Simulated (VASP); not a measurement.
Here is a VASP 6.6.1 calculation.

File INCAR:

```
SYSTEM = HfTi4S8
ALGO = Normal
EDIFF = 1E-6
ENCUT = 400
GGA = PE
GGA_COMPAT = .FALSE.
ISIF = 2
ISMEAR = 0
LASPH = .TRUE.
LCHARG = .FALSE.
LREAL = .FALSE.
LWAVE = .FALSE.
NBANDS = 65
NELM = 120
NELMDL = -8
PREC = Accurate
SIGMA = 0.15
```

Contents of KPOINTS:

```
k-points
0
G
  4 4 1
  0 0 0
```

POSCAR

```
HfTi4S8
1.0
    6.8200000000      0.0000000000      0.0000000000
   -3.4100000000      5.9062930000      0.0000000000
    0.0000000000      0.0000000000     14.9000000000
Ti S Hf
4 8 1
Direct
    0.0097181936     -0.0031386861      0.1682746309
    0.0084564811      0.4925270385      0.1639783221
    0.5027239974     -0.0012921811      0.1683406711
    0.5045708905      0.4917505786      0.1682254362
    0.3393741280      0.1623256753      0.2691353691
    0.1758169338      0.3253975040      0.0716176510
    0.3200342567      0.6515570765      0.2702533557
    0.1742972599      0.8303959861      0.0724931544
    0.8493008207      0.1801925506      0.2704840940
    0.6707894384      0.3269143607      0.0724353691
    0.8525942543      0.6489319104      0.2692312081
    0.6726170439      0.8287968443      0.0759799329
    0.6752953706      0.8242071634      0.3367319463
```

Potentials or basis: VASP PAW PBE potentials, release 64 (Ti_sv, S, Hf_pv).

Run with:

```bash
$ cat potpaw_PBE.64/Ti_sv/POTCAR potpaw_PBE.64/S/POTCAR potpaw_PBE.64/Hf_pv/POTCAR > POTCAR
$ mpirun -np 1 vasp_std > vasp.out
```

Estimate the band gap on the k mesh.

zero (bands 53 and 54 overlap by 0.60 eV).

Estimate the largest force.

0.156 eV/Å.

Forces in eV/Å, atoms in the order of the input:
```
Ti   0.033  0.000  0.004
Ti  -0.045  0.019 -0.005
Ti   0.036 -0.023  0.008
Ti   0.014 -0.026  0.005
S    0.026 -0.022  0.005
S   -0.020  0.010  0.010
S    0.015  0.000  0.043
S    0.012 -0.001 -0.021
S    0.002 -0.008  0.038
S    0.005 -0.013 -0.020
S   -0.027  0.009  0.058
S    0.018 -0.011 -0.003
Hf  -0.069  0.066 -0.123
```

Caveat: there is no dipole correction, which matters where the two faces differ; spin-orbit coupling is left out, which moves the levels of the heavy elements.

Timing: the PBE single point behind this (13 atoms in its input) took 18 min of wall time on one MPI rank of virtual AMD Turin. The host was shared, so the time is rough.
